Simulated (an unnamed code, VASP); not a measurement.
**ZnIF: VASP beside the unnamed code**

```xyz
3
Lattice="3.6172 0.0000 0.0000 -1.8086 3.1326 0.0000 0.0000 0.0000 29.2391" Properties=species:S:1:pos:R:3 pbc="T T T"
Zn    0.0000    2.0884    9.2894
F     1.8086    1.0442   10.2795
I     1.8086    1.0442    7.4311
```

Alike in both runs: task single point; functional PBE; k mesh 12 × 12 × 1; no spin polarisation.

|  | VASP | unnamed code |
| --- | --- | --- |
| version | VASP 6.6.1 | unnamed code |
| potentials or method | VASP PAW PBE potentials, release 64 (Zn, F, I) | plane waves, PAW |
| plane-wave cutoff (eV) | 520 | 420 |
| occupations | gaussian, width 0.01 eV | fixed |
| valence electrons in the cell | 26 | 36 |

The unnamed code gave:

```
gap on the k mesh at the Fermi level (eV) : 0.26
rms of the force components (eV/Å)        : 0.081
```

Question: What did VASP give for the same quantities?

Answer: gap on the k mesh at the Fermi level (eV): 0.24; rms of the force components (eV/Å): 0.087.

Atom by atom the forces differ by 0.006 eV/Å (rms over components). VASP's potentials hold 26 valence electrons a cell and the unnamed code's 36, so a difference there can come from the potentials and not from the codes.

Spin-orbit coupling is off throughout.

How long it took:

|  | VASP | unnamed code |
| --- | --- | --- |
| wall time | not given | 8.4 s |
| run on | 1 core | 2 threads |
| processor | AMD EPYC 9R45 (Zen 5) | Arm Neoverse V2 |
| launch command | `mpirun -np 1 vasp_std > vasp.out` | `dft run input.yaml --threads 2 --pin off --max-ram 2764MiB --backend cpu --events-out ev --progress --plain --runs-dir out` |

Each time is that of a single run on a shared host, so it is rough. A time includes anything else that the run computed. The unnamed code was a development build. These times show the scale of the cost.
